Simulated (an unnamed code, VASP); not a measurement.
# One calculation of Ti3H, two programs

Contents of INCAR:

```
SYSTEM = Ti3H
PREC = Accurate
ENCUT = 520
EDIFF = 1E-6
ISMEAR = 0
SIGMA = 0.1
LREAL = .FALSE.
LASPH = .TRUE.
NELM = 60
ALGO = Normal
ISIF = 2
LWAVE = .FALSE.
LCHARG = .FALSE.
LDIPOL = .TRUE.
IDIPOL = 3
DIPOL = 0.5 0.5 0.349
GGA = PE
NBANDS = 26
```

The input KPOINTS:

```
Automatic mesh
0
G
  10 10 1
  0 0 0
```

File POSCAR:

```
Ti3H
1.0
    2.8193504947      0.0000000000      0.0000000000
   -0.9397834982      2.6581091378      0.0000000000
    0.0000000000      0.0000000000     21.3259744853
Ti H
3 1
Direct
    0.5000000000      0.5000000000      0.1875646997
    0.0000000000      0.0000000000      0.2892724347
    0.5000000000      0.5000000000      0.3904147260
    0.6666666667      0.6666666667      0.5296815155
```

Input for the unnamed code:

```yaml
crystal:
  lattice:
    - [2.8193504947, 0.0, 0.0]
    - [-0.9397834982, 2.6581091378, 0.0]
    - [0.0, 0.0, 21.3259744853]
  atoms:
    - { symbol: Ti, position: [0.5, 0.5, 0.1875646997] }
    - { symbol: Ti, position: [0.0, 0.0, 0.2892724347] }
    - { symbol: Ti, position: [0.5, 0.5, 0.390414726] }
    - { symbol: H, position: [0.6666666667, 0.6666666667, 0.5296815155] }
basis:
  ecutwfc: 420
kpoints:
  mp_grid: { grid: [10, 10, 1] }
hamiltonian:
  xc: pbe
scf:
  occupations: { method: gaussian, width: 0.1 }
output:
  forces: true
  eigenvalues: true
  write_density: true
  write_potential: true
  elf: true
  volumetric_format: npy
efield:
  axis: 3
  dipole_correction: true
  ramp_width: 0.04
```

Alike in both runs: task single point; functional PBE; k mesh 10 × 10 × 1; occupations gaussian, width 0.1 eV; no spin polarisation.

|  | VASP | unnamed code |
| --- | --- | --- |
| version | VASP 6.6.1 | unnamed code |
| potentials or method | VASP PAW PBE potentials, release 64 (Ti_sv, H) | scalar-relativistic, plane waves, PAW |
| plane-wave cutoff (eV) | 520 | 420 |
| valence electrons in the cell | 37 | 37 |

|  | VASP | unnamed code | unnamed code less VASP |
| --- | --- | --- | --- |
| gap on the k mesh at the Fermi level (eV) | none | none | - |
| rms of the force components (eV/Å) | 0.446 | 0.449 | +0.0030 |

Atom by atom the forces differ by 0.005 eV/Å (rms over components). A gap of «none» marks a metal or a gap that the smearing closes. The unnamed code's warnings: xc potential rough in thin density.

Time and hardware:

- unnamed code: 9.5 s of wall time on 1 thread of an Intel Xeon Platinum 8488C (Sapphire Rapids), started by `dft run input.yaml --threads 1 --pin off --max-ram 3072MiB --backend cpu --events-out ev --progress --plain --runs-dir out`.

Each run was timed once on a shared host, so it is rough. A run may also have computed things that aren't shown. The unnamed code was a development build. These times show the scale of the cost.
